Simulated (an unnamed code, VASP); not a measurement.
# Ge: VASP beside the unnamed code

The input INCAR:

```
SYSTEM = Ge
PREC     = Accurate       ! precision mode
ENCUT    = 520            ! plane-wave cutoff, eV
EDIFF    = 1E-6           ! SCF threshold, eV
ISMEAR   = -1             ! smearing method
SIGMA    = 0.05           ! smearing width, eV
LREAL    = .False.        ! projectors in reciprocal space
LASPH    = .True.         ! aspherical terms in the spheres
NELM     = 80             ! most SCF steps
ALGO     = Normal         ! electronic algorithm
ISIF     = 2              ! what is computed and relaxed
LWAVE    = .False.        ! write WAVECAR
LCHARG   = .False.        ! write CHGCAR
GGA      = PS             ! functional
NBANDS   = 66             ! bands
```

The input KPOINTS:

```
regular mesh
0
Gamma
  8 8 2
  0 0 0
```

Contents of POSCAR:

```
Ge
1.0
    4.0296273552      0.0000000000      0.0000000000
   -2.0148136776      3.4897596574      0.0000000000
    0.0000000000      0.0000000000     13.2438399083
Ge
8
Direct
    0.3333333333      0.6666666667      0.1559415700
    0.6666666667      0.3333333333      0.8440584300
    0.6666666667      0.3333333333      0.6559415700
    0.3333333333      0.6666666667      0.3440584300
    0.0000000000      0.0000000000      0.0931488400
    0.0000000000      0.0000000000      0.9068511600
    0.0000000000      0.0000000000      0.5931488400
    0.0000000000      0.0000000000      0.4068511600
```

Contents of input.yaml:

```yaml
crystal:
  lattice:
    - [4.0296273552, 0.0, 0.0]
    - [-2.0148136776, 3.4897596574, 0.0]
    - [0.0, 0.0, 13.2438399083]
  atoms:
    - { symbol: Ge, position: [0.3333333333, 0.6666666667, 0.15594157] }
    - { symbol: Ge, position: [0.6666666667, 0.3333333333, 0.84405843] }
    - { symbol: Ge, position: [0.6666666667, 0.3333333333, 0.65594157] }
    - { symbol: Ge, position: [0.3333333333, 0.6666666667, 0.34405843] }
    - { symbol: Ge, position: [0.0, 0.0, 0.09314884] }
    - { symbol: Ge, position: [0.0, 0.0, 0.90685116] }
    - { symbol: Ge, position: [0.0, 0.0, 0.59314884] }
    - { symbol: Ge, position: [0.0, 0.0, 0.40685116] }
kpoints:
  mp_grid: { grid: [8, 8, 2] }
scf:
  occupations: { method: fermi_dirac, width: 0.05 }
hamiltonian:
  xc: pbesol
  pseudopotentials: { kind: all_electron, lapw: { basis_error: 0.001 } }
output:
  forces: true
  stress: true
  eigenvalues: true
```

Change from the starting cell: volume scaled by 1.02.

Alike in both runs: task single point; functional PBEsol; k mesh 8 × 8 × 2; occupations fermi-dirac, width 0.05 eV; no spin polarisation.

```csv
,VASP,unnamed code
version,VASP 6.6.1,unnamed code
potentials or method,"VASP PAW PBE potentials, release 64 (Ge_d), cutoff 520 eV","all-electron LAPW, scalar-relativistic"
```

VASP gave:

```
gap on the k mesh at the Fermi level (eV)                     : 0.08
least direct gap on the mesh (eV)                             : 0.08
pressure (GPa)                                                : -1.4
traceless stress, the component that is largest in VASP (GPa) : -0.18
rms of the force components (eV/Å)                            : 0.005
```

Estimate the unnamed code's values.

gap on the k mesh at the Fermi level (eV): 0.08; least direct gap on the mesh (eV): 0.08; pressure (GPa): -1.3; traceless stress, the component that is largest in VASP (GPa): -0.19; rms of the force components (eV/Å): 0.005.

VASP's potentials were made for PBE, not for PBEsol. Atom by atom the forces differ by 0.000 eV/Å (rms over components). The unnamed code ran all-electron here, and VASP with PAW potentials.

How long it took:

|  | VASP | unnamed code |
| --- | --- | --- |
| wall time | not given | 37 s |
| run on | 1 core | 4 threads |
| processor | Intel Xeon Platinum 8259CL (Skylake/Cascade Lake) | Arm Neoverse V1 |
| launch command | `mpirun -np 1 vasp_std > vasp.out` | `dft run input.yaml --threads 4 --pin off --max-ram 12288MiB --backend cpu --events-out ev --progress --plain --runs-dir out` |

Each time is that of a single run on a host shared with other jobs, which can slow it. A run may also have computed things that aren't shown. The unnamed code was a development build.
